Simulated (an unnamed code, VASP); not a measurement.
# BaS: VASP beside the unnamed code

File INCAR:

```
PREC = Accurate ; ENCUT = 500
EDIFF = 1E-6 ; ISMEAR = 0
SIGMA = 0.02 ; LREAL = F
LASPH = T ; NELM = 120
ALGO = Normal ; ISIF = 2
LWAVE = F ; LCHARG = T
GGA = PE ; LELF = T
LVHAR = T ; NBANDS = 15
GGA_COMPAT = F
```

File KPOINTS:

```
Automatic mesh
0
Gamma
  6 6 6
```

The input POSCAR:

```
BaS
1.0
    0.0000000000      3.3284183313      3.3284183313
    3.3284183313      0.0000000000      3.3284183313
    3.3284183313      3.3284183313      0.0000000000
Ba S
1 1
Direct
    0.0000000000      0.0000000000      0.0000000000
    0.7500000000      0.7500000000      0.7500000000
```

Input for the unnamed code:

```yaml
crystal:
  lattice:
    - [0.0, 3.3284183313, 3.3284183313]
    - [3.3284183313, 0.0, 3.3284183313]
    - [3.3284183313, 3.3284183313, 0.0]
  atoms:
    - { symbol: Ba, position: [0.0, 0.0, 0.0] }
    - { symbol: S, position: [0.75, 0.75, 0.75] }
basis:
  ecutwfc: 420
kpoints:
  mp_grid: { grid: [6, 6, 6] }
hamiltonian:
  xc: pbe
scf:
  occupations: { method: gaussian, width: 0.02 }
output:
  forces: true
  stress: true
  eigenvalues: true
```

Alike in both runs: task single point; functional PBE; k mesh 6 × 6 × 6; occupations gaussian, width 0.02 eV; no spin polarisation.

|  | VASP | unnamed code |
| --- | --- | --- |
| version | VASP 6.6.1 | unnamed code |
| potentials or method | VASP PAW PBE potentials, release 64 (Ba_sv, S) | scalar-relativistic, plane waves, PAW |
| plane-wave cutoff (eV) | 500 | 420 |
| valence electrons in the cell | 16 | 16 |

The unnamed code gave:

| Property | Result |
| --- | --- |
| gap on the k mesh at the Fermi level (eV) | 2.94 |
| least direct gap on the mesh (eV) | 3.45 |
| pressure (GPa) | 6.4 |

**Question.** Which values does VASP return?

**Answer.** gap on the k mesh at the Fermi level (eV): 2.98; least direct gap on the mesh (eV): 3.41; pressure (GPa): 7.2.

Neither program's run includes spin-orbit coupling.
